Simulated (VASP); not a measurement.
## HgTe: single point with r2SCAN

HgTe:

```xyz
6
Lattice="4.6750 0.0000 0.0000 -2.3375 4.0487 0.0000 0.0000 0.0000 10.3861" Properties=species:S:1:pos:R:3 pbc="T T T"
Hg    0.7222    1.2509    0.0000
Hg   -1.6153    2.7978    6.9240
Hg    3.2306    0.0000    3.4620
Te    1.1428    1.9794    5.1930
Te   -1.1947    2.0693    1.7310
Te    2.3894    0.0000    8.6551
```

```yaml
Program: VASP 6.6.1
Task: single point
Functional: r2SCAN
Potentials_or_basis: VASP PAW PBE potentials, release 64 (Hg, Te)
Cutoff: 520 eV
k_mesh: 6 × 6 × 4
Occupations: gaussian, width 0.02 eV
Spin: no spin polarisation
```

| Property | Result |
| --- | --- |
| Pressure | 0.1 GPa |
| Largest force | 0.037 eV/Å |
| Band gap on the k mesh | 0.94 eV (least direct gap 1.11 eV) |

Forces on the atoms (eV/Å):
```
Hg   0.003  0.005  0.000
Hg   0.003 -0.005  0.000
Hg  -0.006  0.000  0.000
Te  -0.018 -0.032  0.000
Te  -0.018  0.032  0.000
Te   0.037  0.000  0.000
```

Levels at points of the mesh, in eV from the valence-band top:
| k point | band 24 | band 25 | band 26 | band 27 | band 28 | band 29 | band 30 | band 31 |
| --- | --- | --- | --- | --- | --- | --- | --- | --- |
| (0.00, 0.00, 0.00) | -1.27 | -0.18 | -0.17 | -0.17 | 0.94 | 2.54 | 2.54 | 3.44 |
| (0.50, 0.00, 0.00) | -2.03 | -1.30 | -1.04 | -0.86 | 1.05 | 1.94 | 2.09 | 2.92 |
| (0.00, 0.00, 0.50) | -1.29 | -0.27 | -0.27 | 0.00 | 1.81 | 1.81 | 2.52 | 2.95 |
| (0.50, 0.00, 0.50) | -2.05 | -1.93 | -1.02 | -0.74 | 1.34 | 1.88 | 2.72 | 2.96 |

Wall time 8.8 min on 1 thread of Intel(R) Xeon(R) Platinum 8488C (Sapphire Rapids) (shared host), peak memory 0.43 GiB.

Caveat: the PAW data sets were made with another functional, which shifts forces and pressure a little; spin-orbit coupling is left out, which moves the levels of the heavy elements. A k mesh can miss the band edges.
